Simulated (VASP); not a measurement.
# PtSe2 in VASP: single point with PBE+D3(BJ)

Aim: the single point of PtSe2 with PBE+D3(BJ).

Program: VASP 6.6.1. These are calculated values, not measurements. Logs are shortened: lines on timing, memory, paths and dates and some standing lists are left out, and cuts for length are marked.

### 1 The cell of the first run

The cell holds a slab with vacuum, 6 atoms: a = 3.707 Å, b = 3.707 Å, c = 22.798 Å, α = 90.00°, β = 90.00°, γ = 120.00°.

### 2 Single point, PBE+D3(BJ) (layers slid over each other)

Input file INCAR:

```
ALGO = Normal
DIPOL = 0.5 0.5 0.386
EDIFF = 1E-7
ENCUT = 520
GGA = PE
IDIPOL = 3
ISIF = 2
ISMEAR = 0
IVDW = 12
LASPH = T
LCHARG = F
LDIPOL = T
LREAL = F
LWAVE = F
NBANDS = 31
NELM = 60
PREC = Accurate
SIGMA = 0.05
```

Input file KPOINTS:

```
k-points
0
Gamma
  9 9 1
```

Input file POSCAR:

```
PtSe2
1.0
    3.7070358307      0.0000000000      0.0000000000
   -1.8535179153      3.2103872021      0.0000000000
    0.0000000000      0.0000000000     22.7981611688
Se Pt
4 2
Direct
    0.6666666667      0.3333333333      0.1973843402
    0.3333333333      0.6666666667      0.3135814565
    0.5000000000      1.3333333333      0.4587686045
    0.8333333333      1.0000000000      0.5749657208
    0.0000000000      0.0000000000      0.2554828983
    1.1666666667      1.6666666667      0.5168671626
```

Potentials or basis: VASP PAW PBE potentials, release 64 (Se, Pt).

The run is started by

```sh
$ cat potpaw_PBE.64/Se/POTCAR potpaw_PBE.64/Pt/POTCAR > POTCAR
$ mpirun -np 1 vasp_std > vasp.out
```

OUTCAR:

```text
EDIFF = 1E-7
   ENCUT = 520
   GGA = PE
   ISIF = 2
   ISMEAR = 0
   IVDW = 12
   LASPH = T
   LREAL = F
   NELM = 60
   PREC = Accurate
 IVDW          = 12

 ion  position               nearest neighbor table
   1  0.667  0.333  0.197-   5 2.52   5 2.52   5 2.52
   2  0.333  0.667  0.314-   5 2.52   5 2.52   5 2.52
   3  0.500  0.333  0.459-   6 2.52   6 2.52   6 2.52
   4  0.833  0.000  0.575-   6 2.52   6 2.52   6 2.52
   5  0.000  0.000  0.255-   1 2.52   1 2.52   1 2.52   2 2.52   2 2.52   2 2.52
   6  0.167  0.667  0.517-   3 2.52   3 2.52   3 2.52   4 2.52   4 2.52   4 2.52

  LATTYP: Found a hexagonal cell.
 ALAT       =     3.7070358307
 C/A-ratio  =     6.1499705452

  Lattice vectors:

 A1 = (   3.7070358307,   0.0000000000,   0.0000000000)
 A2 = (  -1.8535179153,   3.2103872021,   0.0000000000)
 A3 = (   0.0000000000,   0.0000000000,  22.7981611688)

Analysis of symmetry for initial positions (statically):
=====================================================================
 Subroutine PRICEL returns:
 Original cell was already a primitive cell.

 Routine SETGRP: Setting up the symmetry group for a
 hexagonal supercell.

 Subroutine GETGRP returns: Found  1 space group operations
 (whereof  1 operations were pure point group operations)
 out of a pool of 24 trial point group operations.

The static configuration has the point symmetry C_1 .

Analysis of symmetry for dynamics (positions and initial velocities):
=====================================================================
 Subroutine PRICEL returns:
 Original cell was already a primitive cell.

 Routine SETGRP: Setting up the symmetry group for a
 hexagonal supercell.

 Subroutine GETGRP returns: Found  1 space group operations
 (whereof  1 operations were pure point group operations)
 out of a pool of 24 trial point group operations.

The dynamic configuration has the point symmetry C_1 .

 Subroutine INISYM returns: Found  1 space group operations
 (whereof  1 operations are pure point group operations),
 and found     1 'primitive' translations

----------------------------------------------------------------------------------------

                                     Primitive cell

  volume of cell :     271.3214

  direct lattice vectors                    reciprocal lattice vectors
     3.707035831  0.000000000  0.000000000     0.269757306  0.155744453  0.000000000
    -1.853517915  3.210387202  0.000000000     0.000000000  0.311488907  0.000000000
     0.000000000  0.000000000 22.798161169     0.000000000  0.000000000  0.043863187
[... 104 lines left out ...]
   NUPDOWN=      -1.0000    fix difference up-down
   EMIN   =  10.00;   EMAX   =-10.00  energy-range for DOS
   EFERMI =   0.00;   METHOD = LEGACY
   ISMEAR =     0;   SIGMA  =   0.05  broadening in eV -4-tet -1-fermi 0-gaus
   EFERMI_NEDOS =   21; number of points for ismear=-14 and -15
   IALGO  =     38    algorithm
   IMIX   =      4    mixing-type and parameters
     AMIX     =   0.40;   BMIX     =  1.00
     AMIX_MAG =   1.60;   BMIX_MAG =  1.00
  volume/ion in A,a.u.               =      45.22       305.16
  Fermi-wavevector in a.u.,A,eV,Ry     =   0.892752  1.687058 10.843938  0.797007
  Thomas-Fermi vector in A             =   2.014742
   LORBIT       =      0    0 simple, 1 ext, 2 COOP (PROOUT), +10 PAW based schemes
   GGA     = PE    functional components
   LHFCALC =     F    Hartree Fock is set to
   AEXX    =    0.0000 exact exchange contribution
   IVDW    =    12    specifies the selected vdW correction
   LEPSILON=     F    determine dielectric tensor
   LRPA    =     F    only Hartree local field effects (RPA)
 non-spin polarized calculation
 Gauss-broadening in eV      SIGMA  =   0.05
  energy-cutoff  :      520.00
  volume of cell :      271.32
 maximum number of plane-waves:      7334
   NGX = 13   NGY = 13   NGZ = 85

 dipolmoment           0.000000      0.000000      0.000257 electrons x Angstroem

 number of electron      44.0000001 magnetization

 dipolmoment           0.000000      0.000000     -0.001770 electrons x Angstroem

 Free energy of the ion-electron system (eV)
  ---------------------------------------------------
  ext. energy  EPLUGINS =         0.00000000
  ---------------------------------------------------
  free energy    TOTEN  =       -28.56701359 eV

  energy without entropy =      -28.56701359  energy(sigma->0) =      -28.56701359

 E-fermi :  -0.1360     XC(G=0):  -5.4815

 val. band max:       -0.3686073755   @ k =   0.1111   0.1111   0.0000
 cond. band min:       0.5124301740   @ k =   0.2222  -0.0000   0.0000
 fundamental gap:      0.8810375495
 Fermi energy:        -0.1359502619

 k-point     1 :       0.0000    0.0000    0.0000
  band No.  band energies     occupation
      1     -14.7783      2.00000
      2     -14.7003      2.00000
      3     -13.0491      2.00000
      4     -12.9025      2.00000
      5      -6.0521      2.00000
      6      -5.7909      2.00000
[... 805 lines left out ...]
     30       6.3816      0.00000
     31       6.7580      0.00000

 [... further k-points ...]

------------------------ aborting loop because EDIFF is reached ----------------------------------------

 vacuum level on the upper side and lower side of the slab       (xc-potential included)        -0.106        -0.078

 Edisp (eV)   -2.10069

 E8    (eV) :    -0.9312

  FORCE on cell =-STRESS in cart. coord.  units (eV):
  Direction    XX          YY          ZZ          XY          YZ          ZX
  --------------------------------------------------------------------------------------
  -------------------------------------------------------------------------------------
  Total      -0.10710    -0.08737    -0.69997    -0.07537    -0.08888     0.13955
  in kB      -0.63241    -0.51594    -4.13338    -0.44509    -0.52487     0.82405
  external pressure =       -1.76 kB  Pullay stress =        0.00 kB

 VOLUME and BASIS-vectors are now :
 -----------------------------------------------------------------------------
  energy-cutoff  :      520.00
  volume of cell :      271.32
      direct lattice vectors                 reciprocal lattice vectors
     3.707035831  0.000000000  0.000000000     0.269757306  0.155744453  0.000000000
    -1.853517915  3.210387202  0.000000000     0.000000000  0.311488907  0.000000000
     0.000000000  0.000000000 22.798161169     0.000000000  0.000000000  0.043863187

 POSITION                                       TOTAL-FORCE (eV/Angst)
 -----------------------------------------------------------------------------------
      1.85352      1.07013      4.50000        -0.020969      0.006437     -0.007898
     -0.00000      2.14026      7.14908        -0.036476      0.021061      0.055098
      1.23568      1.07013     10.45908         0.029445     -0.021391     -0.067811
      3.08920      0.00000     13.10816         0.004292     -0.009093      0.003960
      0.00000      0.00000      5.82454         0.025121     -0.006641      0.092231
     -0.61784      2.14026     11.78362        -0.001413      0.009627     -0.075580
 -----------------------------------------------------------------------------------
    total drift:                                0.000148      0.000038      0.000213

  FREE ENERGIE OF THE ION-ELECTRON SYSTEM (eV)
  ---------------------------------------------------
  free  energy   TOTEN  =       -30.6677029714 eV

  energy  without entropy=      -30.6677029714  energy(sigma->0) =      -30.66770297

 vacuum level on the upper side and lower side of the slab         4.888         4.918
```

Wall time 14 min (1 thread of Intel Xeon 8481C, shared host); peak memory 0.56 GiB.

Results:

* Free energy: -30.6677 eV
* Largest force: 0.096 eV/Å
* Band gap on the k mesh: 0.88 eV (least direct gap 1.08 eV)
* Dispersion energy per atom: -0.350 eV

Forces in eV/Å, atoms in the order of the input:
```
Se  -0.021  0.006 -0.008
Se  -0.036  0.021  0.055
Se   0.029 -0.021 -0.068
Se   0.004 -0.009  0.004
Pt   0.025 -0.007  0.092
Pt  -0.001  0.010 -0.076
```

Levels at points of the mesh, in eV from the valence-band top:
| k point | band 19 | band 20 | band 21 | band 22 | band 23 | band 24 | band 25 | band 26 |
| --- | --- | --- | --- | --- | --- | --- | --- | --- |
| (0.00, 0.00, 0.00) | -0.37 | -0.34 | -0.31 | -0.27 | 2.57 | 2.62 | 2.65 | 2.70 |

Caveat: the cell differs from its parent crystal (layers slid over each other); spin-orbit coupling is left out, which moves the levels of the heavy elements.
